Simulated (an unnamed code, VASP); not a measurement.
# ZrAl3B3N: VASP beside the unnamed code

```
Zr Al B N
1.0
     3.06811   -0.00238   -0.20602
    -1.53432    2.66026    0.00236
    -0.78833   -0.46410   11.05731
Zr Al B N
1 3 3 1
Direct
  0.23329 0.61678 0.00166
  0.44032 0.72024 0.31237
  0.92292 0.46133 0.53008
  0.72737 0.86362 0.73676
  0.68117 0.34062 0.17407
  0.00549 0.00278 0.16057
  0.46616 0.23305 0.84701
  0.18995 0.09493 0.42749
```

Change from the starting cell: cell x1, atoms moved at random (sigma 0.1 Å) and cell strained at random (1.5 %), then relaxed without symmetry.

Alike in both runs: functional PBE; k mesh 12 × 12 × 2; occupations gaussian, width 0.2 eV; no spin polarisation.

The unnamed code relaxed the structure, and its values are those at the end. VASP's run is a single point on that final structure, the one shown.

|  | VASP | unnamed code |
| --- | --- | --- |
| version | VASP 6.6.1 | unnamed code |
| potentials or method | VASP PAW PBE potentials, release 64 (Zr_sv, Al, B, N) | scalar-relativistic, plane waves, PAW |
| plane-wave cutoff (eV) | 520 | 420 |
| valence electrons in the cell | 35 | 35 |

```csv
,VASP,unnamed code,unnamed code less VASP
gap on the k mesh at the Fermi level (eV),none,none,-
pressure (GPa),0.0,0.0,+0.03
rms of the force components (eV/Å),0.005,0.003,-0.0016
```

A gap of «none» marks a metal or a gap that the smearing closes.

Time and hardware:

- unnamed code: 15 min of wall time on 1 thread of an Intel Xeon at 2.5 GHz (Skylake/Cascade Lake), started by `dft run input.yaml --threads 1 --pin off --max-ram 2560MiB --backend cpu --events-out ev --progress --plain --runs-dir out`.

Each time is that of a single run on a host shared with other jobs, which can slow it. The unnamed code's time covers its whole relaxation, of 14 steps. The unnamed code was a development build.
